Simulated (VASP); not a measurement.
Here is a VASP 6.6.1 calculation.

INCAR

```
SYSTEM = NbAs2
PREC     = Accurate       ! precision mode
ENCUT    = 500            ! plane-wave cutoff, eV
EDIFF    = 1E-6           ! SCF threshold, eV
ISMEAR   = 0              ! smearing method
SIGMA    = 0.1            ! smearing width, eV
LREAL    = .False.        ! projectors in reciprocal space
LASPH    = .True.         ! aspherical terms in the spheres
NELM     = 120            ! most SCF steps
ALGO     = Normal         ! electronic algorithm
ISIF     = 2              ! what is computed and relaxed
LWAVE    = .False.        ! write WAVECAR
LCHARG   = .False.        ! write CHGCAR
NBANDS   = 32             ! bands
GGA_COMPAT= .False.
```

File KPOINTS:

```
Automatic mesh
0
Gamma
  12 12 6
  0 0 0
```

Contents of POSCAR:

```
NbAs2
1.0
    4.6373833576     -1.6716536769      0.0012113616
    4.6373833576      1.6716536769      0.0012113616
   -3.7910464307      0.0000000000      6.7279303555
Nb As
2 4
Direct
    0.1569306209      0.1569306209      0.1956588796
    0.8430693791      0.8430693791      0.8043411204
    0.4053538793      0.4053538793      0.1083073902
    0.5946461207      0.5946461207      0.8916926098
    0.8589144918      0.8589144918      0.4715052862
    0.1410855082      0.1410855082      0.5284947138
```

Potentials or basis: VASP PAW LDA potentials, release 64 (Nb_sv, As).

Launch:

```bash
$ cat potpaw_LDA.64/Nb_sv/POTCAR potpaw_LDA.64/As/POTCAR > POTCAR
$ mpirun -np 1 vasp_std > vasp.out
```

**Question.** What does it give for the pressure?

**Answer.** 0.3 GPa.

**Question.** What does it give for the largest force?

**Answer.** 0.022 eV/Å.

**Question.** What does it give for the band gap on the k mesh?

**Answer.** Zero (bands 23 and 24 overlap by 0.32 eV).

Forces on the atoms (eV/Å):
```
Nb   0.002  0.000  0.000
Nb  -0.002  0.000  0.000
As  -0.015  0.000  0.014
As   0.015  0.000 -0.014
As  -0.021  0.000 -0.008
As   0.021  0.000  0.008
```

The LDA single point behind this (6 atoms in its input) took 26 min of wall time on one MPI rank of virtual AMD Turin. The host was shared with other jobs, which can slow a run.
